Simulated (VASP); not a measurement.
# CaAlSiH (P3m1) in VASP: notebook, part 2 of 2

VASP 6.6.1. Earlier steps stand in the parts before.

**4. Single point, LDA (atoms displaced along a vibrational mode, the cell strained)**

INCAR

```
ALGO = Normal
EDIFF = 1E-6
ENCUT = 500
GGA_COMPAT = False
ISIF = 2
ISMEAR = 0
LASPH = True
LCHARG = False
LREAL = False
LWAVE = False
NBANDS = 17
NELM = 120
PREC = Accurate
SIGMA = 0.03
```

KPOINTS

```
k-points
0
Gamma
  9 9 8
```

POSCAR

```
CaAlSiH
1.0
    4.0556106146      0.0000000000      0.0000000000
   -2.0278053073      3.5122618201      0.0000000000
    0.0000000000      0.0000000000      4.4205799667
Ca Al Si H
1 1 1 1
Direct
    1.0000000000      0.0000000000      0.0144380808
    0.6666666667      0.3333333333      0.4671393426
    0.3333333333      0.6666666667      0.5525711928
    0.6666666667      0.3333333333      0.0685610103
```

Potentials or basis: VASP PAW LDA potentials, release 64 (Ca_sv, Al, Si, H).

Started as:

```console
$ cat potpaw_LDA.64/Ca_sv/POTCAR potpaw_LDA.64/Al/POTCAR potpaw_LDA.64/Si/POTCAR potpaw_LDA.64/H/POTCAR > POTCAR
$ mpirun -np 1 vasp_std > vasp.out
```

OUTCAR:

```text
EDIFF = 1E-6
   ENCUT = 500
   ISIF = 2
   ISMEAR = 0
   LASPH = True
   LREAL = False
   NELM = 120
   PREC = Accurate

 ion  position               nearest neighbor table
   1  0.000  0.000  0.014-   2 3.08   2 3.08   2 3.08   3 3.11   3 3.11   3 3.11
   2  0.667  0.333  0.467-   4 1.76   3 2.37   3 2.37   3 2.37   1 3.08   1 3.08   1 3.08
   3  0.333  0.667  0.553-   2 2.37   2 2.37   2 2.37   1 3.11   1 3.11   1 3.11
   4  0.667  0.333  0.069-   2 1.76

  LATTYP: Found a hexagonal cell.
 ALAT       =     4.0556106146
 C/A-ratio  =     1.0899912212

  Lattice vectors:

 A1 = (   4.0556106146,   0.0000000000,   0.0000000000)
 A2 = (  -2.0278053073,   3.5122618201,   0.0000000000)
 A3 = (   0.0000000000,   0.0000000000,   4.4205799667)

Analysis of symmetry for initial positions (statically):
=====================================================================
 Subroutine PRICEL returns:
 Original cell was already a primitive cell.

 Routine SETGRP: Setting up the symmetry group for a
 hexagonal supercell.

 Subroutine GETGRP returns: Found  6 space group operations
 (whereof  6 operations were pure point group operations)
 out of a pool of 24 trial point group operations.

The static configuration has the point symmetry C_3v.

Analysis of symmetry for dynamics (positions and initial velocities):
=====================================================================
 Subroutine PRICEL returns:
 Original cell was already a primitive cell.

 Routine SETGRP: Setting up the symmetry group for a
 hexagonal supercell.

 Subroutine GETGRP returns: Found  6 space group operations
 (whereof  6 operations were pure point group operations)
 out of a pool of 24 trial point group operations.

The dynamic configuration has the point symmetry C_3v.

 Subroutine INISYM returns: Found  6 space group operations
 (whereof  6 operations are pure point group operations),
 and found     1 'primitive' translations

----------------------------------------------------------------------------------------

                                     Primitive cell

  volume of cell :      62.9684

  direct lattice vectors                    reciprocal lattice vectors
     4.055610615  0.000000000  0.000000000     0.246571995  0.142358408  0.000000000
    -2.027805307  3.512261820  0.000000000     0.000000000  0.284716815  0.000000000
     0.000000000  0.000000000  4.420579967     0.000000000  0.000000000  0.226214661

  length of vectors
     4.055610615  4.055610615  4.420579967     0.284716815  0.284716815  0.226214661

  position of ions in fractional coordinates (direct lattice)
     0.000000000  0.000000000  0.014438081
     0.666666667  0.333333333  0.467139343
     0.333333333  0.666666667  0.552571193
     0.666666667  0.333333333  0.068561010

  ion indices of the primitive-cell ions
   primitive index   ion index
                 1           1
                 2           2
                 3           3
                 4           4

----------------------------------------------------------------------------------------

 KPOINTS: k-points

Automatic generation of k-mesh.
 Grid dimensions read from file:
 generate k-points for:    9    9    8

 Generating k-lattice:

  Cartesian coordinates                     Fractional coordinates (reciprocal lattice)
     0.027396888  0.015817601  0.000000000     0.111111111 -0.000000000  0.000000000
     0.000000000  0.031635202  0.000000000     0.000000000  0.111111111  0.000000000
     0.000000000  0.000000000  0.028276833     0.000000000  0.000000000  0.125000000

  Length of vectors
     0.031635202  0.031635202  0.028276833

  Shift w.r.t. Gamma in fractional coordinates (k-lattice)
     0.000000000  0.000000000  0.000000000

 Subroutine IBZKPT returns following result:
 ===========================================

 Found     81 irreducible k-points:

 Following reciprocal coordinates:
            Coordinates               Weight
  0.000000  0.000000  0.000000      1.000000
  0.111111  0.000000  0.000000      6.000000
  0.222222  0.000000  0.000000      6.000000
  0.333333  0.000000  0.000000      6.000000
  0.444444  0.000000  0.000000      6.000000
  0.111111  0.111111  0.000000      6.000000
[... 16 lines left out ...]
  0.222222  0.111111  0.125000     12.000000
 -0.111111  0.333333  0.125000     12.000000
 [... further k-points ...]
   k-points           NKPTS =     81   k-points in BZ     NKDIM =     81   number of bands    NBANDS=     17
   number of dos      NEDOS =    301   number of ions     NIONS =      4
   total plane-waves  NPLWV =  28800
   dimension x,y,z NGX =    30 NGY =   30 NGZ =   32
   dimension x,y,z NGXF=    60 NGYF=   60 NGZF=   64
   ions per type =               1   1   1   1
   NGX,Y,Z   is equivalent  to a cutoff of  12.30, 12.30, 12.03 a.u.
   NGXF,Y,Z  is equivalent  to a cutoff of  24.59, 24.59, 24.07 a.u.
 SYSTEM =  unknown system
   PREC   = accura    normal or accurate (medium, high low for compatibility)
   ISTART =      0    job   : 0-new  1-cont  2-samecut
   ICHARG =      2    charge: 1-file 2-atom 10-const
   ISPIN  =      1    spin polarized calculation?
   LNONCOLLINEAR =      F non collinear calculations
   LSORBIT =      F    spin-orbit coupling
   LASPH  =      T    aspherical Exc in radial PAW
   ENCUT  =  500.0 eV  36.75 Ry    6.06 a.u.   7.39  7.39  8.06*2*pi/ulx,y,z
   NELM   =    120;   NELMIN=  2; NELMDL= -5     # of ELM steps
   EDIFF  = 0.1E-05   stopping-criterion for ELM
   LREAL  =      F    real-space projection
[... 7 lines left out ...]
   TEBEG  =    0.0;   TEEND  =   0.0 temperature during run
   PSTRESS=    0.0 pullay stress
   NELECT =      18.0000    total number of electrons
   NUPDOWN=      -1.0000    fix difference up-down
   EMIN   =  10.00;   EMAX   =-10.00  energy-range for DOS
   EFERMI =   0.00;   METHOD = LEGACY
   ISMEAR =     0;   SIGMA  =   0.03  broadening in eV -4-tet -1-fermi 0-gaus
   EFERMI_NEDOS =   21; number of points for ismear=-14 and -15
   IALGO  =     38    algorithm
   IMIX   =      4    mixing-type and parameters
     AMIX     =   0.40;   BMIX     =  1.00
     AMIX_MAG =   1.60;   BMIX_MAG =  1.00
  volume/ion in A,a.u.               =      15.74       106.23
  Fermi-wavevector in a.u.,A,eV,Ry     =   1.078429  2.037935 15.823698  1.163009
  Thomas-Fermi vector in A             =   2.214367
   LORBIT       =      0    0 simple, 1 ext, 2 COOP (PROOUT), +10 PAW based schemes
   GGA     = CA    functional components
   LHFCALC =     F    Hartree Fock is set to
   AEXX    =    0.0000 exact exchange contribution
   IVDW    =     0    specifies the selected vdW correction
   LEPSILON=     F    determine dielectric tensor
   LRPA    =     F    only Hartree local field effects (RPA)
 non-spin polarized calculation
 Gauss-broadening in eV      SIGMA  =   0.03
  energy-cutoff  :      500.00
  volume of cell :       62.97
 maximum number of plane-waves:      1660
 NGX is ok and might be reduce to    30
   NGX = 15   NGY = 15   NGZ = 17

 number of electron      18.0000002 magnetization

 Free energy of the ion-electron system (eV)
  ---------------------------------------------------
  ext. energy  EPLUGINS =         0.00000000
  ---------------------------------------------------
  free energy    TOTEN  =       -17.65062587 eV

  energy without entropy =      -17.65062211  energy(sigma->0) =      -17.65062399

 E-fermi :   5.8437     XC(G=0): -10.0514

 val. band max:        5.7941271638   @ k =   0.0000   0.0000   0.5000
 cond. band min:       5.9061614329   @ k =   0.0000   0.4444   0.2500
 fundamental gap:      0.1120342691
 Fermi energy:         5.8437062843

 k-point     1 :       0.0000    0.0000    0.0000
  band No.  band energies     occupation
      1     -34.7767      2.00000
      2     -16.1854      2.00000
      3     -16.0683      2.00000
      4     -16.0683      2.00000
      5      -4.8729      2.00000
      6       1.1823      2.00000
[... 9 lines left out ...]
     16       9.7435      0.00000
     17      10.1159      0.00000

 k-point     2 :       0.1111    0.0000    0.0000
  band No.  band energies     occupation
      1     -34.7758      2.00000
      2     -16.1834      2.00000
      3     -16.0826      2.00000
      4     -16.0712      2.00000
      5      -4.7284      2.00000
      6       1.0873      2.00000
[... 9 lines left out ...]
     16      10.0431      0.00000
     17      10.6110      0.00000
[... 421 lines left out ...]
 k-point    24 :      -0.1111    0.3333    0.1250
  band No.  band energies     occupation
      1     -34.7715      2.00000
      2     -16.1801      2.00000
      3     -16.1400      2.00000
      4     -16.0877      2.00000
      5      -3.8248      2.00000
      6       0.0919      2.00000
[... 9 lines left out ...]
     16      11.1603      0.00000
     17      11.7942      0.00000

 [... further k-points ...]
[... 5 lines left out ...]
  --------------------------------------------------------------------------------------
  -------------------------------------------------------------------------------------
  Total        1.1010241      1.1010241      0.3160453      0.0000000      0.0000000      0.0000000
  in kB       28.0146380     28.0146380      8.0415090      0.0000000      0.0000000      0.0000000
  external PRESSURE =      21.3569283 kB  Pullay stress =       0.0000000 kB

 VOLUME and BASIS-vectors are now :
 -----------------------------------------------------------------------------
  energy-cutoff  :      500.00
  volume of cell :       62.97
      direct lattice vectors                 reciprocal lattice vectors
     4.055610615  0.000000000  0.000000000     0.246571995  0.142358408  0.000000000
    -2.027805307  3.512261820  0.000000000     0.000000000  0.284716815  0.000000000
     0.000000000  0.000000000  4.420579967     0.000000000  0.000000000  0.226214661

 POSITION                                       TOTAL-FORCE (eV/Angst)
 -----------------------------------------------------------------------------------
      0.00000      0.00000      0.06382         0.000000     -0.000000     -0.178826
      2.02781      1.17075      2.06503         0.000000     -0.000000      0.020245
     -0.00000      2.34151      2.44269        -0.000000      0.000000      0.235151
      2.02781      1.17075      0.30308         0.000000     -0.000000     -0.076570
 -----------------------------------------------------------------------------------
    total drift:                               -0.000000     -0.000000      0.000292

  FREE ENERGIE OF THE ION-ELECTRON SYSTEM (eV)
  ---------------------------------------------------
  free  energy   TOTEN  =       -17.6506258657 eV

  energy  without entropy=      -17.6506221090  energy(sigma->0) =      -17.65062399
```

OSZICAR:

```text
N       E                     dE             d eps       ncg     rms          rms(c)
DAV:   1     0.866611849121E+02    0.86661E+02   -0.78177E+03  2754   0.925E+02
DAV:   2    -0.147412428745E+02   -0.10140E+03   -0.98462E+02  3285   0.227E+02
DAV:   3    -0.180522343717E+02   -0.33110E+01   -0.32861E+01  4292   0.367E+01
DAV:   4    -0.181605937903E+02   -0.10836E+00   -0.10828E+00  3755   0.579E+00
DAV:   5    -0.181623418582E+02   -0.17481E-02   -0.17479E-02  4214   0.738E-01    0.616E+00
DAV:   6    -0.177690526661E+02    0.39329E+00   -0.30776E-01  3531   0.283E+00    0.346E+00
DAV:   7    -0.176518511131E+02    0.11720E+00   -0.33843E-01  3421   0.308E+00    0.693E-01
DAV:   8    -0.176506653568E+02    0.11858E-02   -0.43060E-02  3376   0.112E+00    0.183E-01
DAV:   9    -0.176506208285E+02    0.44528E-04   -0.15134E-03  3593   0.249E-01    0.825E-02
DAV:  10    -0.176506328576E+02   -0.12029E-04   -0.33501E-04  3532   0.831E-02    0.241E-02
DAV:  11    -0.176506269606E+02    0.58970E-05   -0.28074E-05  3534   0.347E-02    0.944E-03
DAV:  12    -0.176506260406E+02    0.92003E-06   -0.10431E-05  3190   0.144E-02    0.383E-03
DAV:  13    -0.176506258657E+02    0.17486E-06   -0.10987E-06  2162   0.606E-03
   1 F= -.17650626E+02 E0= -.17650624E+02  d E =-.375673E-05
```

Wall time 1.7 min (1 thread of Intel Xeon 8481C, shared host); peak memory 0.22 GiB.

What came out:

* Free energy: -17.6506 eV
* Pressure: 2.1 GPa
* Largest force: 0.235 eV/Å
* Band gap on the k mesh: 0.11 eV (least direct gap 0.94 eV)

Forces on the atoms (eV/Å):
```
Ca   0.000  0.000 -0.179
Al   0.000  0.000  0.020
Si   0.000  0.000  0.235
H    0.000  0.000 -0.077
```

Stress tensor (GPa, compression positive):
```
2.80 0.00 0.00
0.00 2.80 0.00
0.00 0.00 0.80
```

Levels at points of the mesh, in eV from the valence-band top:
```
           k point  band 7  band 8  band 9  band 10  band 11  band 12
(0.00, 0.00, 0.00)   -2.00   -1.43   -1.43     1.18     2.25     2.25
(0.00, 0.00, 0.50)   -0.84   -0.84    0.00     0.94     0.94     1.83
```

Caveat: the cell differs from its parent crystal (atoms displaced along a vibrational mode, the cell strained). A k mesh can miss the band edges.

**5. Single point, LDA (atoms displaced along a vibrational mode, the cell strained)**

INCAR

```
PREC     = Accurate       # precision mode
ENCUT    = 500            # plane-wave cutoff, eV
EDIFF    = 1E-6           # SCF threshold, eV
ISMEAR   = 0              # smearing method
SIGMA    = 0.03           # smearing width, eV
LREAL    = F              # projectors in reciprocal space
LASPH    = T              # aspherical terms in the spheres
NELM     = 120            # most SCF steps
ALGO     = Normal         # electronic algorithm
ISIF     = 2              # what is computed and relaxed
LWAVE    = F              # write WAVECAR
LCHARG   = F              # write CHGCAR
GGA      = CA             # functional
NBANDS   = 17             # bands
GGA_COMPAT= F
```

KPOINTS

```
Automatic mesh
0
Gamma
  9 9 8
```

POSCAR

```
CaAlSiH
1.0
    3.9873150643      0.0000000000      0.0000000000
   -1.9936575322      3.4531161385      0.0000000000
    0.0000000000      0.0000000000      4.3461384164
Ca Al Si H
1 1 1 1
Direct
    1.0000000000      0.0000000000     -0.0002642092
    0.6666666667      0.3333333333      0.4612551950
    0.3333333333      0.6666666667      0.5791327030
    0.6666666667      0.3333333333      0.0705666847
```

Started as:

```console
$ cat potpaw_LDA.64/Ca_sv/POTCAR potpaw_LDA.64/Al/POTCAR potpaw_LDA.64/Si/POTCAR potpaw_LDA.64/H/POTCAR > POTCAR
$ mpirun -np 1 vasp_std > vasp.out
```

Wall time 68 s (1 thread of Intel Xeon 8481C, shared host); peak memory 0.22 GiB.

It converged, with:

```
Free energy            : -17.5628 eV
Pressure               : 6.7 GPa
Largest force          : 0.285 eV/Å
Band gap on the k mesh : 0.04 eV (least direct gap 0.94 eV)
```

Forces on the atoms (eV/Å):
```
Ca   0.000  0.000  0.285
Al   0.000  0.000  0.174
Si   0.000  0.000 -0.200
H    0.000  0.000 -0.260
```

Stress tensor (GPa, compression positive):
```
7.40 0.00 0.00
0.00 7.40 0.00
0.00 0.00 5.41
```

Levels at points of the mesh, in eV from the valence-band top:
| k point | band 5 | band 6 | band 7 | band 8 | band 9 | band 10 | band 11 | band 12 | band 13 | band 14 |
| --- | --- | --- | --- | --- | --- | --- | --- | --- | --- | --- |
| (0.00, 0.00, 0.00) | -10.89 | -4.77 | -2.19 | -1.43 | -1.43 | 1.36 | 2.36 | 2.36 | 3.36 | 3.36 |
| (0.00, 0.00, 0.50) | -9.89 | -7.34 | -0.77 | -0.77 | 0.00 | 0.94 | 0.94 | 1.79 | 1.79 | 2.73 |

Caveat: the cell differs from its parent crystal (atoms displaced along a vibrational mode, the cell strained); the cell stands under pressure.

**6. Summary**

```csv
cell,gap on the mesh (eV),pressure (GPa),largest force (eV/Å)
"a = 4.056, b = 4.056, c = 4.421 Å, angles 90.0, 90.0, 120.0°, 4 atoms, atomic positions A",0.13,2.3,0.43
"a = 3.987, b = 3.987, c = 4.346 Å, angles 90.0, 90.0, 120.0°, 4 atoms, atomic positions B",0.09,6.7,0.25
"a = 4.056, b = 4.056, c = 4.421 Å, angles 90.0, 90.0, 120.0°, 4 atoms, atomic positions C",0.11,2.1,0.24
"a = 3.987, b = 3.987, c = 4.346 Å, angles 90.0, 90.0, 120.0°, 4 atoms, atomic positions D",0.04,6.7,0.28
```

Alike in all rows: task single point; level LDA; potentials or basis VASP PAW LDA potentials, release 64 (Ca_sv, Al, Si, H); no spin polarisation; k mesh 9 × 9 × 8; cutoff (eV) 500; smearing gaussian 0.03 eV.

Caveats: the cell stands under pressure (at least some runs).

Total energies depend on the potentials used, so only differences within one code and one set of settings carry meaning.
